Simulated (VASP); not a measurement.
Input of a VASP 6.6.1 run:

File INCAR:

```
PREC = Accurate
ENCUT = 520
EDIFF = 1E-6
ISMEAR = 0
SIGMA = 0.03
LREAL = Auto
LASPH = True
NELM = 120
ALGO = Normal
ISIF = 2
LWAVE = False
LCHARG = True
GGA = RE
IVDW = 12
LELF = True
LVHAR = True
NBANDS = 186
GGA_COMPAT = False
NELMDL = -8
```

The input KPOINTS:

```
regular mesh
0
Gamma
  1 1 1
```

The input POSCAR:

```
AlN
1.0
    9.3360000000      0.0000000000      0.0000000000
    0.0000000000      9.9640000000      0.0000000000
    0.0000000000      0.0000000000     21.7884991320
Al N
36 36
Direct
    0.1666666700      0.0000000000      0.1147394300
    0.0000000000      0.2500000000      0.1559702200
   -0.0000084900      0.0047657300      0.2393667300
    0.1666647300      0.2555916700      0.2781891500
    0.1666729500      0.0015693500      0.3655166500
   -0.0000014900      0.2671864400      0.3915646800
    0.1666666700      0.5000000000      0.1147394300
    0.0000000000      0.7500000000      0.1559702200
    0.0000039900      0.5047610500      0.2393634600
    0.1666629900      0.7555792200      0.2781910600
    0.1666498700      0.5015732500      0.3655288400
   -0.0000054000      0.7672520000      0.3915764600
    0.5000000000      0.0000000000      0.1147394300
    0.3333333300      0.2500000000      0.1559702200
    0.3333262300      0.0047626100      0.2393649100
    0.4999980000      0.2555809200      0.2781873900
    0.4999980900      0.0015696400      0.3655238900
    0.3333271800      0.2672311400      0.3915609100
    0.5000000000      0.5000000000      0.1147394300
    0.3333333300      0.7500000000      0.1559702200
    0.3333348000      0.5047711600      0.2393652800
    0.5000004500      0.7555954100      0.2781893500
    0.4999945100      0.5015766500      0.3655232400
    0.3333309700      0.7672187700      0.3915712500
    0.8333333300      0.0000000000      0.1147394300
    0.6666666700      0.2500000000      0.1559702200
    0.6666681100      0.0047615700      0.2393639200
    0.8333315700      0.2555953100      0.2781868100
    0.8333200700      0.0015712400      0.3655208500
    0.6666669300      0.2672309400      0.3915651300
    0.8333333300      0.5000000000      0.1147394300
    0.6666666700      0.7500000000      0.1559702200
    0.6666610200      0.5047662600      0.2393643800
    0.8333327500      0.7555751900      0.2781878800
    0.8333415400      0.5015719700      0.3655282300
    0.6666562400      0.7672097900      0.3915757100
    0.1666666700      0.1885000000      0.1147394300
    0.0000000000      0.4385000000      0.1559702200
   -0.0000020000      0.1947147900      0.2401866800
    0.1666687300      0.4454917200      0.2788471800
    0.1666737900      0.1923445200      0.3629478200
   -0.0000055200      0.4435818200      0.4010404700
    0.1666666700      0.6885000000      0.1147394300
    0.0000000000      0.9385000000      0.1559702200
   -0.0000005000      0.6947069700      0.2401846500
    0.1666579700      0.9454802600      0.2788440400
    0.1666529700      0.6923562300      0.3629607600
   -0.0000034200      0.9436522500      0.4010429600
    0.5000000000      0.1885000000      0.1147394300
    0.3333333300      0.4385000000      0.1559702200
    0.3333298000      0.1947094600      0.2401867200
    0.4999974900      0.4454821800      0.2788457100
    0.4999998200      0.1923539700      0.3629551000
    0.3333217300      0.4436284300      0.4010414300
    0.5000000000      0.6885000000      0.1147394300
    0.3333333300      0.9385000000      0.1559702200
    0.3333326000      0.6947149300      0.2401869400
    0.4999965600      0.9454907400      0.2788443900
    0.4999938300      0.6923508200      0.3629526100
    0.3333365700      0.9436125500      0.4010414100
    0.8333333300      0.1885000000      0.1147394300
    0.6666666700      0.4385000000      0.1559702200
    0.6666669700      0.1947107300      0.2401863800
    0.8333313300      0.4454935300      0.2788469000
    0.8333197600      0.1923476700      0.3629477200
    0.6666669600      0.4436285600      0.4010385200
    0.8333333300      0.6885000000      0.1147394300
    0.6666666700      0.9385000000      0.1559702200
    0.6666640500      0.6947117600      0.2401852200
    0.8333268800      0.9454758000      0.2788457400
    0.8333367700      0.6923602200      0.3629594900
    0.6666570300      0.9436062600      0.4010404000
```

Potentials or basis: VASP PAW PBE potentials, release 64 (Al, N).

Run with:

```bash
$ cat potpaw_PBE.64/Al/POTCAR potpaw_PBE.64/N/POTCAR > POTCAR
$ mpirun -np 1 vasp_gam > vasp.out
```

Task: What does it give for the dispersion energy per atom?

Result: -0.403 eV.

Task: Predict the largest force.

Result: 2.619 eV/Å.

Task: What does it give for the band gap on the k mesh?

Result: 1.54 eV.

Forces in eV/Å, atoms in the order of the input:
```
Al   0.004  1.509  2.140
Al   0.000 -1.234 -1.472
Al   0.000 -0.001  0.012
Al   0.002  0.001 -0.007
Al   0.002  0.003 -0.107
Al   0.000 -0.027 -0.079
Al   0.004  1.509  2.140
Al   0.000 -1.234 -1.472
Al  -0.001 -0.001  0.013
Al   0.001  0.000 -0.005
Al   0.002  0.003 -0.110
Al   0.000 -0.029 -0.080
Al   0.000  1.510  2.134
Al  -0.004 -1.235 -1.474
Al  -0.003  0.003  0.014
Al   0.000 -0.001 -0.002
Al   0.000  0.001 -0.104
Al   0.001 -0.032 -0.082
Al   0.000  1.510  2.134
Al  -0.004 -1.235 -1.474
Al  -0.003  0.001  0.014
Al   0.000 -0.003 -0.002
Al   0.000  0.000 -0.105
Al  -0.001 -0.032 -0.083
Al  -0.004  1.509  2.140
Al   0.004 -1.235 -1.474
Al   0.002  0.003  0.014
Al  -0.002  0.001 -0.006
Al  -0.002  0.003 -0.109
Al   0.000 -0.032 -0.083
Al  -0.004  1.509  2.140
Al   0.004 -1.235 -1.475
Al   0.004  0.002  0.015
Al  -0.002  0.001 -0.005
Al  -0.002  0.004 -0.110
Al   0.001 -0.033 -0.084
N    0.000 -0.492  0.532
N    0.000  0.213 -1.064
N    0.000 -0.002 -0.001
N    0.000  0.007  0.000
N    0.000 -0.031 -0.024
N    0.000  0.057  0.071
N    0.000 -0.492  0.532
N    0.000  0.213 -1.064
N    0.000 -0.001  0.000
N    0.001  0.007  0.000
N    0.000 -0.031 -0.024
N    0.000  0.056  0.071
N    0.000 -0.492  0.532
N    0.000  0.213 -1.064
N    0.000 -0.002 -0.001
N    0.000  0.008  0.000
N    0.000 -0.031 -0.025
N    0.001  0.056  0.071
N    0.000 -0.492  0.532
N    0.000  0.213 -1.064
N    0.000 -0.001  0.000
N    0.000  0.008  0.000
N    0.000 -0.031 -0.024
N   -0.002  0.057  0.071
N    0.000 -0.492  0.532
N    0.000  0.213 -1.064
N    0.000 -0.002 -0.001
N    0.000  0.008  0.000
N    0.000 -0.031 -0.024
N   -0.001  0.056  0.072
N    0.000 -0.492  0.532
N    0.000  0.213 -1.064
N    0.000 -0.002  0.000
N    0.000  0.008  0.000
N    0.000 -0.032 -0.024
N    0.001  0.057  0.072
```

Caveat: the k points lie up to 0.67 Å⁻¹ apart; there is no dipole correction, which matters where the two faces differ; the PAW data sets were made with another functional, which shifts forces and pressure a little.

Time and hardware: the revPBE+D3(BJ) single point behind this (72 atoms in its input) took 21 min (wall time) on one MPI rank of AMD EPYC 9755. The host was shared, so the time is rough.
